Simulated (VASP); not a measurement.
# NaRh (Cmmm) in VASP: notebook

Runs on NaRh. Level: PBE. Tasks: single point.

Program: VASP 6.6.1. These are calculated values, not measurements. Logs are shortened: lines on timing, memory, paths and dates and some standing lists are left out, and cuts for length are marked.

## (1) The cell of the first run

The structure is orthorhombic, space group Cmmm (No. 65). Conventional cell: a = 2.827 Å, b = 4.674 Å, c = 5.034 Å, α = 90.00°, β = 90.00°, γ = 90.00°. Na (site symmetry mmm) has 6 Na at 2.73 to 2.83 Å and 8 Rh at 2.89 to 3.43 Å within 3.6 Å. Within 3.6 Å of Rh (site symmetry mmm) lie 6 Rh at 2.73 to 2.83 Å and 8 Na at 2.89 to 3.43 Å.

## (2) Single point, PBE

The input, INCAR:

```
SYSTEM = NaRh
ALGO     = Fast           ! electronic algorithm
EDIFF    = 1E-6           ! SCF threshold, eV
ENCUT    = 520            ! plane-wave cutoff, eV
GGA      = PE             ! functional
ISIF     = 2              ! what is computed and relaxed
ISMEAR   = 0              ! smearing method
LASPH    = .True.         ! aspherical terms in the spheres
LCHARG   = .True.         ! write CHGCAR
LELF     = .True.         ! ELF
LREAL    = .False.        ! projectors in reciprocal space
LVHAR    = .True.       
LWAVE    = .False.        ! write WAVECAR
NBANDS   = 30             ! bands
NELM     = 80             ! most SCF steps
PREC     = Accurate       ! precision mode
SIGMA    = 0.2            ! smearing width, eV
```

The input, KPOINTS:

```
k-points
0
Gamma
  8 4 4
  0 0 0
```

The input, POSCAR:

```
NaRh
1.0
   -1.4134451687     -2.3371828098      0.0000000000
    4.2403355060     -2.3371828098      0.0000000000
    0.0000000000      0.0000000000      5.0341348718
Na Rh
2 2
Direct
    0.7500000000      0.2500000000      0.5000000000
    0.2500000000      0.7500000000      0.5000000000
    0.5000000000      0.5000000000      1.0000000000
    1.0000000000      0.0000000000      0.0000000000
```

Potentials or basis: VASP PAW PBE potentials, release 64 (Na_pv, Rh_pv).

Run with:

```console
> cat potpaw_PBE.64/Na_pv/POTCAR potpaw_PBE.64/Rh_pv/POTCAR > POTCAR
> mpirun -np 1 vasp_std > vasp.out
```

OUTCAR:

```text
SYSTEM = NaRh
   EDIFF = 1E-6
   ENCUT = 520
   GGA = PE
   ISIF = 2
   ISMEAR = 0
   LASPH = .True.
   LREAL = .False.
   NELM = 80
   PREC = Accurate

 ion  position               nearest neighbor table
   1  0.750  0.250  0.500-   2 2.73   2 2.73   4 2.89   3 2.89   4 2.89   3 2.89
   2  0.250  0.750  0.500-   1 2.73   1 2.73   4 2.89   3 2.89   4 2.89   3 2.89
   3  0.500  0.500  0.000-   4 2.73   4 2.73   4 2.83   4 2.83   2 2.89   2 2.89   1 2.89   1 2.89

   4  0.000  0.000  0.000-   3 2.73   3 2.73   3 2.83   3 2.83   2 2.89   2 2.89   1 2.89   1 2.89

  LATTYP: Found a simple monoclinic cell.
 ALAT       =     2.7313459560
 B/A-ratio  =     1.8430967563
 C/A-ratio  =     1.7726731454
 COS(beta)  =    -0.0401568898

  Lattice vectors:

 A1 = (  -1.4134451687,  -2.3371828098,   0.0000000000)
 A2 = (   0.0000000000,   0.0000000000,  -5.0341348718)
 A3 = (   4.2403355060,  -2.3371828098,   0.0000000000)

Analysis of symmetry for initial positions (statically):
=====================================================================
 Subroutine PRICEL returns following result:

  LATTYP: Found a base centered orthorhombic cell.
 ALAT       =     2.8268903373
 B/A-ratio  =     1.6535362401
 C/A-ratio  =     1.7808030277

  Lattice vectors:

 A1 = (   1.4134451687,  -2.3371828098,   0.0000000000)
 A2 = (   1.4134451687,   2.3371828098,   0.0000000000)
 A3 = (   0.0000000000,   0.0000000000,   5.0341348718)

   2 primitive cells build up your supercell.

 Routine SETGRP: Setting up the symmetry group for a
 simple monoclinic supercell.

 Subroutine GETGRP returns: Found  4 space group operations
 (whereof  4 operations were pure point group operations)
 out of a pool of  4 trial point group operations.

The static configuration has the point symmetry C_2h.

Analysis of symmetry for dynamics (positions and initial velocities):
=====================================================================
 Subroutine PRICEL returns following result:

  LATTYP: Found a base centered orthorhombic cell.
 ALAT       =     2.8268903373
 B/A-ratio  =     1.6535362401
 C/A-ratio  =     1.7808030277

  Lattice vectors:

 A1 = (   1.4134451687,  -2.3371828098,   0.0000000000)
 A2 = (   1.4134451687,   2.3371828098,   0.0000000000)
[... 106 lines left out ...]
   LNONCOLLINEAR =      F non collinear calculations
   LSORBIT =      F    spin-orbit coupling
   LASPH  =      T    aspherical Exc in radial PAW
   ENCUT  =  520.0 eV  38.22 Ry    6.18 a.u.   5.08  9.00  9.36*2*pi/ulx,y,z
   NELM   =     80;   NELMIN=  2; NELMDL= -5     # of ELM steps
   EDIFF  = 0.1E-05   stopping-criterion for ELM
   LREAL  =      F    real-space projection
   EDIFFG = 0.1E-04   stopping-criterion for IOM
   NSW    =      0    number of steps for IOM
   IBRION =     -1    ionic relax: 0-MD 1-quasi-New 2-CG
   NFREE  =      0    steps in history (QN), initial steepest desc. (CG)
   ISIF   =      2    stress and relaxation
   ISYM   =      2    0-nonsym 1-usesym 2-fastsym
   POTIM  = 0.5000    time-step for ionic-motion
   TEBEG  =    0.0;   TEEND  =   0.0 temperature during run
   PSTRESS=    0.0 pullay stress
   NELECT =      44.0000    total number of electrons
   NUPDOWN=      -1.0000    fix difference up-down
   EMIN   =  10.00;   EMAX   =-10.00  energy-range for DOS
   EFERMI =   0.00;   METHOD = LEGACY
   ISMEAR =     0;   SIGMA  =   0.20  broadening in eV -4-tet -1-fermi 0-gaus
   EFERMI_NEDOS =   21; number of points for ismear=-14 and -15
   IALGO  =     68    algorithm
   IMIX   =      4    mixing-type and parameters
     AMIX     =   0.40;   BMIX     =  1.00
     AMIX_MAG =   1.60;   BMIX_MAG =  1.00
  volume/ion in A,a.u.               =      16.63       112.23
  Fermi-wavevector in a.u.,A,eV,Ry     =   1.426396  2.695498 27.682504  2.034607
  Thomas-Fermi vector in A             =   2.546678
   LORBIT       =      0    0 simple, 1 ext, 2 COOP (PROOUT), +10 PAW based schemes
   GGA     = PE    functional components
   LHFCALC =     F    Hartree Fock is set to
   AEXX    =    0.0000 exact exchange contribution
   IVDW    =     0    specifies the selected vdW correction
   LEPSILON=     F    determine dielectric tensor
   LRPA    =     F    only Hartree local field effects (RPA)
 non-spin polarized calculation
 RMM-DIIS sequential band-by-band and
 Gauss-broadening in eV      SIGMA  =   0.20
  energy-cutoff  :      520.00
  volume of cell :       66.52
 maximum number of plane-waves:      1816
   NGX = 11   NGY = 17   NGZ = 19

 number of electron      43.9999976 magnetization

 Free energy of the ion-electron system (eV)
  ---------------------------------------------------
  ext. energy  EPLUGINS =         0.00000000
  ---------------------------------------------------
  free energy    TOTEN  =       -15.89595317 eV

  energy without entropy =      -15.80890523  energy(sigma->0) =      -15.85242920

 E-fermi :   5.7237     XC(G=0): -10.8561

 val. band max:        5.7174425557   @ k =   0.3750   0.5000   0.0000
 cond. band min:       5.7898404873   @ k =   0.1250  -0.0000   0.5000
 fundamental gap:      0.0723979316
 Fermi energy:         5.7236715977

 k-point     1 :       0.0000    0.0000    0.0000
  band No.  band energies     occupation
      1     -40.2217      2.00000
      2     -39.9112      2.00000
      3     -39.8299      2.00000
      4     -39.8017      2.00000
      5     -39.7268      2.00000
      6     -39.6709      2.00000
[... 781 lines left out ...]
     29      14.2571      0.00000
     30      17.0974      0.00000

 [... further k-points ...]

------------------------ aborting loop because EDIFF is reached ----------------------------------------

  FORCE on cell =-STRESS in cart. coord.  units (eV):
  Direction    XX          YY          ZZ          XY          YZ          ZX
  --------------------------------------------------------------------------------------
  -------------------------------------------------------------------------------------
  Total        0.3213426     -0.1118623      0.0799524     -0.2553375      0.0000000      0.0000000
  in kB        7.7396683     -2.6942491      1.9256873     -6.1499087      0.0000000      0.0000000
  external PRESSURE =       2.3237021 kB  Pullay stress =       0.0000000 kB

 VOLUME and BASIS-vectors are now :
 -----------------------------------------------------------------------------
  energy-cutoff  :      520.00
  volume of cell :       66.52
      direct lattice vectors                 reciprocal lattice vectors
    -1.413445169 -2.337182810  0.000000000    -0.176872797 -0.320899160  0.000000000
     4.240335506 -2.337182810  0.000000000     0.176872797 -0.106966387  0.000000000
     0.000000000  0.000000000  5.034134872     0.000000000  0.000000000  0.198643863

 POSITION                                       TOTAL-FORCE (eV/Angst)
 -----------------------------------------------------------------------------------
     -0.00000     -2.33718      2.51707        -0.000000     -0.000000     -0.000000
      2.82689     -2.33718      2.51707         0.000000      0.000000     -0.000000
      1.41345     -2.33718      0.00000        -0.000000     -0.000000      0.000000
      0.00000      0.00000      0.00000         0.000000      0.000000     -0.000000
 -----------------------------------------------------------------------------------
    total drift:                                0.000000     -0.000000     -0.000000

  FREE ENERGIE OF THE ION-ELECTRON SYSTEM (eV)
  ---------------------------------------------------
  free  energy   TOTEN  =       -15.8959531725 eV

  energy  without entropy=      -15.8089052341  energy(sigma->0) =      -15.85242920
```

Run time: 94 s. Hardware: 1 thread of Intel Xeon Platinum 8259CL at 2.50GHz (Skylake/Cascade Lake), shared host; peak memory 0.22 GiB.

What came out:

```
Free energy            : -15.8960 eV
Pressure               : 0.2 GPa
Band gap on the k mesh : zero (bands 22 and 23 overlap by 1.58 eV)
```

## (3) Single point, PBE

The input, INCAR:

```
SYSTEM = NaRh
PREC = Accurate
ENCUT = 520
EDIFF = 1E-6
ISMEAR = 0
SIGMA = 0.1
LREAL = .False.
LASPH = .True.
NELM = 80
ALGO = Fast
ISIF = 2
LWAVE = .False.
LCHARG = .False.
GGA = PE
NBANDS = 18
```

The input, KPOINTS:

```
Automatic mesh
0
Gamma
  22 22 12
  0 0 0
```

The input, POSCAR:

```
NaRh
1.0
    1.4134451687     -2.3371828098      0.0000000000
    1.4134451687      2.3371828098      0.0000000000
    0.0000000000      0.0000000000      5.0341348718
Na Rh
1 1
Direct
    0.5000000000      0.5000000000      0.5000000000
    0.0000000000      0.0000000000      0.0000000000
```

Potentials or basis: VASP PAW PBE potentials, release 64 (Na_pv, Rh_pv).

Run with:

```console
> cat potpaw_PBE.64/Na_pv/POTCAR potpaw_PBE.64/Rh_pv/POTCAR > POTCAR
> mpirun -np 1 vasp_std > vasp.out
```

OUTCAR:

```text
SYSTEM = NaRh
   PREC = Accurate
   ENCUT = 520
   EDIFF = 1E-6
   ISMEAR = 0
   LREAL = .False.
   LASPH = .True.
   NELM = 80
   ISIF = 2
   GGA = PE

 ion  position               nearest neighbor table
   1  0.500  0.500  0.500-   2 2.89   2 2.89   2 2.89   2 2.89
   2  0.000  0.000  0.000-   1 2.89   1 2.89   1 2.89   1 2.89

  LATTYP: Found a base centered orthorhombic cell.
 ALAT       =     2.8268903374
 B/A-ratio  =     1.6535362401
 C/A-ratio  =     1.7808030277

  Lattice vectors:

 A1 = (   1.4134451687,  -2.3371828098,   0.0000000000)
 A2 = (   1.4134451687,   2.3371828098,   0.0000000000)
 A3 = (   0.0000000000,   0.0000000000,   5.0341348718)

Analysis of symmetry for initial positions (statically):
=====================================================================
 Subroutine PRICEL returns:
 Original cell was already a primitive cell.

 Routine SETGRP: Setting up the symmetry group for a
 base centered orthorhombic supercell.

 Subroutine GETGRP returns: Found  8 space group operations
 (whereof  8 operations were pure point group operations)
 out of a pool of  8 trial point group operations.

The static configuration has the point symmetry D_2h.

[... 159 lines left out ...]
  energy without entropy =       -7.92762707  energy(sigma->0) =       -7.93251469

 E-fermi :   5.7311     XC(G=0): -10.8558

 val. band max:        5.7302453543   @ k =  -0.1818   0.0909   0.4167
 cond. band min:       5.7316513781   @ k =   0.2273  -0.0000   0.4167
 fundamental gap:      0.0014060238
 Fermi energy:         5.7311370039

 k-point     1 :       0.0000    0.0000    0.0000
  band No.  band energies     occupation
      1     -39.8499      2.00000
      2     -39.8306      2.00000
      3     -39.7040      2.00000
      4     -18.5014      2.00000
      5     -18.4638      2.00000
      6     -18.4470      2.00000
[... 481 lines left out ...]
      5     -18.5347      2.00000
      6     -18.4294      2.00000
[... 10 lines left out ...]
     17      17.5916      0.00000
     18      20.5331      0.00000

 [... further k-points ...]

------------------------ aborting loop because EDIFF is reached ----------------------------------------

  FORCE on cell =-STRESS in cart. coord.  units (eV):
  Direction    XX          YY          ZZ          XY          YZ          ZX
  --------------------------------------------------------------------------------------
  -------------------------------------------------------------------------------------
  Total        0.0179303      0.0094538      0.0212534     -0.0000000      0.0000000      0.0000000
  in kB        0.8637195      0.4553950      1.0237941     -0.0000000      0.0000000      0.0000000
  external PRESSURE =       0.7809695 kB  Pullay stress =       0.0000000 kB

 VOLUME and BASIS-vectors are now :
 -----------------------------------------------------------------------------
  energy-cutoff  :      520.00
  volume of cell :       33.26
      direct lattice vectors                 reciprocal lattice vectors
     1.413445169 -2.337182810  0.000000000     0.353745593 -0.213932773  0.000000000
     1.413445169  2.337182810  0.000000000     0.353745593  0.213932773  0.000000000
     0.000000000  0.000000000  5.034134872     0.000000000  0.000000000  0.198643863

 POSITION                                       TOTAL-FORCE (eV/Angst)
 -----------------------------------------------------------------------------------
      1.41345      0.00000      2.51707         0.000000      0.000000      0.000000
      0.00000      0.00000      0.00000        -0.000000     -0.000000      0.000000
 -----------------------------------------------------------------------------------
    total drift:                                0.000000      0.000000      0.000000

  FREE ENERGIE OF THE ION-ELECTRON SYSTEM (eV)
  ---------------------------------------------------
  free  energy   TOTEN  =        -7.9374023113 eV

  energy  without entropy=       -7.9276270696  energy(sigma->0) =       -7.93251469
```

stdout:

```text
POSCAR found type information on POSCAR NaRh
 POSCAR found :  2 types and       2 ions
 scaLAPACK will be used
 LDA part: xc-table for (Slater+PW92), standard interpolation
 POSCAR, INCAR and KPOINTS ok, starting setup
 FFT: planning ... GRIDC
 FFT: planning ... GRID_SOFT
 FFT: planning ... GRID
 WAVECAR not read
 entering main loop
```

It took 3 min on 1 thread of Intel Xeon 6975P-C (Granite Rapids), shared host; peak memory 0.57 GiB.

Results:

- Free energy: -7.9374 eV
- Pressure: 0.1 GPa
- Band gap on the k mesh: zero (bands 11 and 12 overlap by 1.60 eV)
